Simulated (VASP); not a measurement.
Ni:

```xyz
8
Lattice="4.4398 0.0000 0.0000 0.0000 4.4398 0.0000 0.0000 0.0000 4.4398" Properties=species:S:1:pos:R:3 pbc="T T T"
Ni    0.0000    0.0000    0.0000
Ni    2.2199    2.2199    2.2199
Ni    1.1100    0.0000    2.2199
Ni    3.3299    0.0000    2.2199
Ni    2.2199    1.1100    0.0000
Ni    2.2199    3.3299    0.0000
Ni    0.0000    2.2199    1.1100
Ni    0.0000    2.2199    3.3299
```

| Item | Value |
| --- | --- |
| Program | VASP 6.6.1 |
| Task | relaxation of cell and atoms |
| Functional | revPBE |
| Potentials or basis | VASP PAW PBE potentials, release 64 (Ni) |
| Cutoff | 600 eV |
| k mesh | 6 × 6 × 6 |
| Occupations | fermi-dirac, width 0.1 eV |
| Spin | no spin polarisation |

At the start: pressure 6.8 GPa; volume 10.94 Å³/atom.

Question: How do energy, volume and symmetry change on relaxing?

Answer: Over 3 steps the energy falls by 8.2 meV/atom and the volume is 11.34 Å³/atom (+3.7 %); space group Pm-3n (No. 223, to 0.1 Å) before and after.

Step by step:
```tsv
step	energy change (eV)	largest force (eV/Å)	pressure (GPa)	volume (Å³)
1	0.0000	0.0000	6.81	87.52
2	-0.0208	0.0000	-4.84	93.54
3	-0.0657	0.0000	0.03	90.72
```

Final structure:
```
Ni
1.0
     4.49329    0.00000    0.00000
     0.00000    4.49329    0.00000
     0.00000    0.00000    4.49329
Ni
8
Direct
  0.00000 0.00000 0.00000
  0.50000 0.50000 0.50000
  0.25000 0.00000 0.50000
  0.75000 0.00000 0.50000
  0.50000 0.25000 0.00000
  0.50000 0.75000 0.00000
  0.00000 0.50000 0.25000
  0.00000 0.50000 0.75000
```

Caveat: the PAW data sets were made with another functional, which shifts forces and pressure a little; the run has no spin polarisation.

Time and hardware: the revPBE cell relaxation behind this (8 atoms in its input) took 4.6 min of wall time on one MPI rank of Intel Xeon 8481C. Launch command: `mpirun -np 1 vasp_std > vasp.out`. The host was shared with other jobs.
